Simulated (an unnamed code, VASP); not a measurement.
**CaSe: VASP beside the unnamed code**

```
Ca Se
1.0
     0.00000    2.96753    2.96753
     2.96753    0.00000    2.96753
     2.96753    2.96753    0.00000
Ca Se
1 1
Direct
  0.00000 0.00000 0.00000
  0.50000 0.50000 0.50000
```

Alike in both runs: task single point; functional HSE06; k mesh 4 × 4 × 4; occupations gaussian, width 0.2 eV; no spin polarisation.

|  | VASP | unnamed code |
| --- | --- | --- |
| version | VASP 6.6.1 | unnamed code |
| potentials or method | VASP PAW PBE potentials, release 64 (Ca_sv, Se) | plane waves |
| plane-wave cutoff (eV) | 520 | 420 |
| valence electrons in the cell | 16 | 26 |

|  | VASP | unnamed code | unnamed code less VASP |
| --- | --- | --- | --- |
| gap on the k mesh at the Fermi level (eV) | 3.01 | 3.00 | -0.010 |
| pressure (GPa) | 0.3 | 0.3 | -0.06 |

VASP's potentials hold 16 valence electrons a cell and the unnamed code's 26, so a difference there can come from the potentials and not from the codes. The unnamed code's warnings: stress exchange threshold loose, stress scf threshold loose.

The k mesh is coarse, so the values compare programs but aren't converged.

Cost of the runs:

|  | VASP | unnamed code |
| --- | --- | --- |
| wall time | not given | 8.9 s |
| run on | 1 core | 4 threads |
| processor | Intel Xeon Platinum 8488C (Sapphire Rapids) | Arm Neoverse N1 |
| launch command | `mpirun -np 1 vasp_std > vasp.out` | `dft run input.yaml --threads 4 --pin off --max-ram 3686MiB --backend cpu --events-out ev --progress --plain --runs-dir out` |

Each run was timed once on a shared host, so it is rough. A time includes anything else that the run computed. The unnamed code was a development build.
